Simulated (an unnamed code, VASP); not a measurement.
Two plane-wave programs on NaCaI3

Contents of INCAR:

```
SYSTEM = NaCaI3
ALGO     = Normal         ! electronic algorithm
EDIFF    = 1E-6           ! SCF threshold, eV
ENCUT    = 520            ! plane-wave cutoff, eV
GGA      = PE             ! functional
ISIF     = 2              ! what is computed and relaxed
ISMEAR   = 0              ! smearing method
LASPH    = .TRUE.         ! aspherical terms in the spheres
LCHARG   = .FALSE.        ! write CHGCAR
LREAL    = .FALSE.        ! projectors in reciprocal space
LWAVE    = .FALSE.        ! write WAVECAR
NBANDS   = 27             ! bands
NELM     = 60             ! most SCF steps
PREC     = Accurate       ! precision mode
SIGMA    = 0.01           ! smearing width, eV
```

The input KPOINTS:

```
k-points
0
G
  4 4 4
  0 0 0
```

The input POSCAR:

```
NaCaI3
1.0
    6.1449122208      0.0000000000      0.0000000000
    0.0000000000      6.1449122208      0.0000000000
    0.0000000000      0.0000000000      6.1449122208
Na Ca I
1 1 3
Direct
    0.0000000000      0.0000000000      0.0000000000
    0.5000000000      0.5000000000      0.5000000000
    0.5000000000      0.5000000000      0.0000000000
    0.5000000000      0.0000000000      0.5000000000
    0.0000000000      0.5000000000      0.5000000000
```

Input for the unnamed code:

```yaml
crystal:
  lattice:
    - [6.1449122208, 0.0, 0.0]
    - [0.0, 6.1449122208, 0.0]
    - [0.0, 0.0, 6.1449122208]
  atoms:
    - { symbol: Na, position: [0.0, 0.0, 0.0] }
    - { symbol: Ca, position: [0.5, 0.5, 0.5] }
    - { symbol: I, position: [0.5, 0.5, 0.0] }
    - { symbol: I, position: [0.5, 0.0, 0.5] }
    - { symbol: I, position: [0.0, 0.5, 0.5] }
kpoints:
  mp_grid: { grid: [4, 4, 4] }
hamiltonian:
  xc: pbe
scf:
  occupations: { method: fixed }
  n_extra_bands: 5
output:
  forces: true
  stress: true
  eigenvalues: true
```

Alike in both runs: task single point; functional PBE; k mesh 4 × 4 × 4; no spin polarisation.

|  | VASP | unnamed code |
| --- | --- | --- |
| version | VASP 6.6.1 | unnamed code |
| potentials or method | VASP PAW PBE potentials, release 64 (Na_pv, Ca_sv, I) | plane waves, PAW |
| plane-wave cutoff (eV) | 520 | 420 |
| occupations | gaussian, width 0.01 eV | fixed |
| valence electrons in the cell | 38 | 70 |

The unnamed code gave:

* gap on the k mesh at the Fermi level (eV): 2.40
* pressure (GPa): 0.0

Problem. What did VASP give for the same quantities?

Solution. gap on the k mesh at the Fermi level (eV): 2.40; pressure (GPa): 0.1.

VASP's potentials hold 38 valence electrons a cell and the unnamed code's 70, so a difference there can come from the potentials and not from the codes.

Spin-orbit coupling is off throughout.

How long it took:

- unnamed code: 2.4 s of wall time on 2 threads of an Arm Neoverse V2, started by `dft run input.yaml --threads 2 --pin off --max-ram 3686MiB --backend cpu --events-out ev --progress --plain --runs-dir out`.

Each time is that of a single run on a shared host, so it is rough. A run may also have computed things that aren't shown. The unnamed code was a development build. These times show the scale of the cost.
